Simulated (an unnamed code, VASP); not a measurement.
# One calculation of BAs, two programs

```
B As
1.0
     0.00000    3.07377    3.07377
     3.07377    0.00000    3.07377
     3.07377    3.07377    0.00000
B As
2 2
Direct
  0.50000 0.50000 0.50000
  0.75000 0.75000 0.75000
  0.00000 0.00000 0.00000
  0.25000 0.25000 0.25000
```

Alike in both runs: task relaxation of cell and atoms; functional PBE; k mesh 6 × 6 × 6; occupations gaussian, width 0.1 eV; no spin polarisation.

|  | VASP | unnamed code |
| --- | --- | --- |
| version | VASP 6.6.1 | unnamed code |
| potentials or method | VASP PAW PBE potentials, release 64 (B, As) | scalar-relativistic, plane waves, PAW |
| plane-wave cutoff (eV) | 600 | 420 |
| valence electrons in the cell | 16 | 36 |

VASP gave:

```
gap on the k mesh at the Fermi level, each at its own relaxed structure (eV)  : none
relaxed volume (Å³/atom)                                                      : 13.53
relaxed length of the cell vector where the two differ most in proportion (Å) : 4.246
```

Question: What did the unnamed code give for the same quantities?

Answer: gap on the k mesh at the Fermi level, each at its own relaxed structure (eV): none; relaxed volume (Å³/atom): 13.59; relaxed length of the cell vector where the two differ most in proportion (Å): 4.252.

A gap of «none» marks a metal or a gap that the smearing closes. VASP's potentials hold 16 valence electrons a cell and the unnamed code's 36, so a difference there can come from the potentials and not from the codes.

Cost of the runs:

- unnamed code: 5.5 s of wall time on 1 thread of an Arm Neoverse V2, started by `dft run input.yaml --threads 1 --pin off --max-ram 2560MiB --backend cpu --events-out ev --progress --plain --runs-dir out`.

Each run was timed once on a host shared with other jobs, which can slow it. The unnamed code's time covers its whole relaxation, of 4 steps. The unnamed code was a development build.
